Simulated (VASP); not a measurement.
The system is TmI4.

```
Tm I
1.0
     5.05364   -5.20802    0.00000
     5.05364    5.20802    0.00000
     0.00000    0.00000    4.24115
Tm I
1 4
Direct
  0.00000 0.00000 0.00000
  0.79378 0.20622 0.50000
  0.20622 0.79378 0.50000
  0.28982 0.28982 0.00000
  0.71018 0.71018 0.00000
```

The cell was generated, and may not be a known phase.

```yaml
Program: VASP 6.6.1
Task: relaxation of cell and atoms
Functional: PBE
Potentials_or_basis: VASP PAW PBE potentials, release 64 (Tm_3, I), 4f in core
Cutoff: 500 eV
k_mesh: 4 × 4 × 8
Occupations: gaussian, width 0.1 eV
Spin: no spin polarisation
```

At the start: pressure 0.2 GPa; volume 44.65 Å³/atom.

Question: How do energy, volume and symmetry change on relaxing?

Answer: Over 22 steps the energy falls by 7.2 meV/atom and the volume is 48.92 Å³/atom (+9.6 %); space group Cmmm (No. 65, to 0.1 Å) before and after.

Step by step:
```tsv
step	energy change (eV)	largest force (eV/Å)	pressure (GPa)	volume (Å³)
1	0.0000	0.0698	0.18	223.25
2	-0.0059	0.0479	-0.02	224.84
3	-0.0065	0.0977	-0.11	225.59
4	-0.0100	0.0858	-0.01	225.23
5	-0.0151	0.0737	0.28	224.07
6	-0.0174	0.0520	0.25	224.66
7	-0.0226	0.0431	0.13	226.40
8	-0.0241	0.1524	-0.08	229.77
9	-0.0251	0.0938	0.00	228.37
10	-0.0251	0.0992	0.00	228.50
11	-0.0260	0.0916	0.01	228.93
12	-0.0279	0.0679	0.07	230.21
13	-0.0285	0.0191	0.20	232.74
14	-0.0288	0.0373	0.15	231.78
15	-0.0304	0.0505	0.08	233.58
16	-0.0323	0.0765	-0.06	237.29
17	-0.0314	0.1270	-0.30	244.81
18	-0.0327	0.0914	-0.14	239.69
19	-0.0341	0.0661	-0.09	240.74
20	-0.0358	0.0136	0.00	242.91
21	-0.0360	0.0112	0.04	243.93
22	-0.0361	0.0021	0.01	244.61
```

Final structure:
```
Tm I
1.0
     5.37991   -5.66037    0.00000
     5.37991    5.66037    0.00000
     0.00000    0.00000    4.01624
Tm I
1 4
Direct
  0.00000 0.00000 0.00000
  0.80511 0.19489 0.50000
  0.19489 0.80511 0.50000
  0.27885 0.27885 0.00000
  0.72115 0.72115 0.00000
```

Caveat: this functional lacks dispersion, which binds layers or chains, so the pressure and a relaxed spacing across them are unreliable; an odd number of electrons without spin polarisation forces a metal; a magnetic or distorted state may lie lower; the run has no spin polarisation.

Timing: the PBE cell relaxation behind this (5 atoms in its input) took 22 min (wall time) on one MPI rank of AMD EPYC 9R45 (Zen 5). The command was `mpirun -np 1 vasp_std > vasp.out`. The host was shared with other jobs, which can slow a run.
